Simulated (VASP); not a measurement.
**PbSe: single point with r2SCAN**

Crystal: PbSe.

```
Pb Se
1.0
    -0.08448    3.06599    3.06599
     3.06599   -0.08448    3.06599
     3.06599    3.06599   -0.08448
Pb Se
1 1
Cartesian
  0.0000 0.0000 0.0000
  3.0238 3.0238 3.0238
```

This cell differs from its parent crystal: epitaxial 111 strain +2.0%.

```json
{"Program": "VASP 6.6.1", "Task": "single point", "Functional": "r2SCAN", "Potentials or basis": "VASP PAW PBE potentials, release 64 (Pb_d, Se)", "Cutoff": "520 eV", "k mesh": "8 × 8 × 8", "Occupations": "gaussian, width 0.01 eV", "Spin": "no spin polarisation"}
```

```
Pressure               : -0.9 GPa
Band gap on the k mesh : 0.47 eV (least direct gap 0.70 eV)
```

Stress tensor (GPa, compression positive):
```
-0.93  0.47  0.47
 0.47 -0.93  0.47
 0.47  0.47 -0.93
```

Levels at points of the mesh, in eV from the valence-band top:
```tsv
k point	band 6	band 7	band 8	band 9	band 10	band 11	band 12	band 13	band 14	band 15
(0.00, 0.00, 0.00)	-13.77	-6.46	-1.93	-1.93	-1.62	4.85	4.95	4.95	6.87	6.87
(0.50, 0.00, 0.00)	-12.79	-8.87	-1.46	-1.35	0.00	0.71	2.00	2.17	8.97	10.18
(0.50, 0.50, 0.00)	-12.44	-7.50	-4.78	-3.24	-2.98	4.20	5.67	5.82	6.31	11.66
(0.50, 0.50, 0.50)	-12.73	-8.70	-1.54	-1.54	-0.23	0.47	1.79	1.79	9.09	10.75
```

Wall time 110 s on 1 thread of Intel(R) Xeon(R) Platinum 8488C (Sapphire Rapids) (shared host), peak memory 0.23 GiB.

Caveat: the cell differs from its parent crystal (epitaxial 111 strain +2.0%); the PAW data sets were made with another functional, which shifts forces and pressure a little; spin-orbit coupling is left out, which moves the levels of the heavy elements. A k mesh can miss the band edges.
